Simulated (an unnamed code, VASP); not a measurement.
# One calculation of PbO, two programs

```xyz
4
Lattice="3.9880 0.0000 0.0000 0.0000 3.9880 0.0000 0.0000 0.0000 5.0753" Properties=species:S:1:pos:R:3 pbc="T T T"
Pb    1.9940    0.0000    1.1843
Pb    0.0000    1.9940    3.8911
O     0.0000    0.0000    0.0000
O     1.9940    1.9940    0.0000
```

Alike in both runs: functional PBEsol; k mesh 8 × 8 × 6; occupations gaussian, width 0.02 eV; no spin polarisation.

The unnamed code relaxed the structure, and its values are those at the end. VASP's run is a single point on that final structure, the one shown.

```csv
,VASP,unnamed code
version,VASP 6.6.1,unnamed code
potentials or method,"VASP PAW PBE potentials, release 64 (Pb_d, O)","scalar-relativistic, plane waves, PAW"
plane-wave cutoff (eV),520,420
valence electrons in the cell,40,40
```

The unnamed code gave:

| Item | Value |
| --- | --- |
| gap on the k mesh at the Fermi level (eV) | 1.23 |
| least direct gap on the mesh (eV) | 2.21 |
| pressure (GPa) | 0.0 |
| rms of the force components (eV/Å) | 0.000 |

Problem. Which values does VASP return?

Solution. gap on the k mesh at the Fermi level (eV): 1.24; least direct gap on the mesh (eV): 2.20; pressure (GPa): 0.1; rms of the force components (eV/Å): 0.018.

VASP's potentials were made for PBE, not for PBEsol.

Neither program's run includes spin-orbit coupling.

Cost of the runs:

|  | unnamed code | VASP |
| --- | --- | --- |
| wall time | 34 s | not given |
| run on | 2 threads | 1 core |
| processor | Arm Neoverse V1 | Intel Xeon Platinum 8488C (Sapphire Rapids) |
| launch command | `dft run input.yaml --threads 2 --pin off --max-ram 5632MiB --backend cpu --events-out ev --progress --plain --runs-dir out` | `mpirun -np 1 vasp_std > vasp.out` |

Each time is that of a single run on a host shared with other jobs, which can slow it. The unnamed code's time covers its whole relaxation, of 8 steps. The unnamed code was a development build.
